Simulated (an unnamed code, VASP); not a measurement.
**Sn3S5: VASP beside the unnamed code**

File INCAR:

```
SYSTEM = Sn3S5
PREC = Accurate
ENCUT = 600
EDIFF = 1E-7
ISMEAR = 0
SIGMA = 0.2
LREAL = .FALSE.
LASPH = .TRUE.
NELM = 60
ALGO = Normal
ISIF = 3
LWAVE = .FALSE.
LCHARG = .FALSE.
GGA = PE
IBRION = 2
NSW = 36
EDIFFG = -0.08
```

File KPOINTS:

```
regular mesh
0
G
  4 4 2
  0 0 0
```

The input POSCAR:

```
Sn3S5
1.0
    3.9158374500      0.0000000000      0.0000000000
    0.0000000000      3.9158374500      0.0000000000
    0.0000000000      0.0000000000     13.7240320000
Sn S
3 5
Direct
    0.5000000000      0.5000000000      0.1250000000
    0.5000000000      0.5000000000      0.8750000000
    0.0000000000      0.0000000000      0.5000000000
    0.0000000000      0.0000000000      0.2500000000
    0.0000000000      0.0000000000      0.7500000000
    0.0000000000      0.0000000000      0.0000000000
    0.5000000000      0.5000000000      0.3750000000
    0.5000000000      0.5000000000      0.6250000000
```

Input for the unnamed code:

```yaml
crystal:
  lattice:
    - [3.91583745, 0.0, 0.0]
    - [0.0, 3.91583745, 0.0]
    - [0.0, 0.0, 13.724032]
  atoms:
    - { symbol: Sn, position: [0.5, 0.5, 0.125] }
    - { symbol: Sn, position: [0.5, 0.5, 0.875] }
    - { symbol: Sn, position: [0.0, 0.0, 0.5] }
    - { symbol: S, position: [0.0, 0.0, 0.25] }
    - { symbol: S, position: [0.0, 0.0, 0.75] }
    - { symbol: S, position: [0.0, 0.0, 0.0] }
    - { symbol: S, position: [0.5, 0.5, 0.375] }
    - { symbol: S, position: [0.5, 0.5, 0.625] }
basis:
  ecutwfc: 420
kpoints:
  mp_grid: { grid: [4, 4, 2] }
hamiltonian:
  xc: pbe
scf:
  occupations: { method: gaussian, width: 0.2 }
  lower_state_search: "off"
output:
  forces: true
  stress: true
  eigenvalues: true
relax:
  adjacent_minimum: "off"
  f_tol: 0.08
  max_steps: 16
  cell: { stress_tol: 0.8 }
```

Change from the starting cell: species swapped into the Ti3Pd5 type (P4/mmm, No. 123).

Alike in both runs: task relaxation of cell and atoms; functional PBE; k mesh 4 × 4 × 2; occupations gaussian, width 0.2 eV; no spin polarisation.

```csv
,VASP,unnamed code
version,VASP 6.6.1,unnamed code
potentials or method,"VASP PAW PBE potentials, release 64 (Sn_d, S)","scalar-relativistic, plane waves, PAW"
plane-wave cutoff (eV),600,420
valence electrons in the cell,72,72
```

VASP gave:

* gap on the k mesh at the Fermi level, each at its own relaxed structure (eV): none
* relaxed volume (Å³/atom): 20.85
* relaxed length of the cell vector where the two differ most in proportion (Å): 3.557

Task: Estimate the unnamed code's values.

Result: gap on the k mesh at the Fermi level, each at its own relaxed structure (eV): none; relaxed volume (Å³/atom): 25.11; relaxed length of the cell vector where the two differ most in proportion (Å): 3.865.

A gap of «none» marks a metal or a gap that the smearing closes. One of these differences is far larger than is usual between the two programs; its cause wasn't traced.

The k mesh is coarse, so the values compare programs but aren't converged. Noted on VASP's run: the volume moved by over 15 %.

Run times:

|  | VASP | unnamed code |
| --- | --- | --- |
| wall time | not given | 116 s |
| run on | 1 core | 1 thread |
| processor | Intel Xeon 6975P-C (Granite Rapids) | Intel Xeon Platinum 8259CL (Skylake/Cascade Lake) |
| launch command | `mpirun -np 1 vasp_std > vasp.out` | `dft run input.yaml --threads 1 --pin off --max-ram 2560MiB --backend cpu --events-out ev --progress --plain --runs-dir out` |

Each run was timed once on a shared host, so it is rough. The unnamed code's time covers its whole relaxation, of 13 steps. The unnamed code was a development build. These times show the scale of the cost.
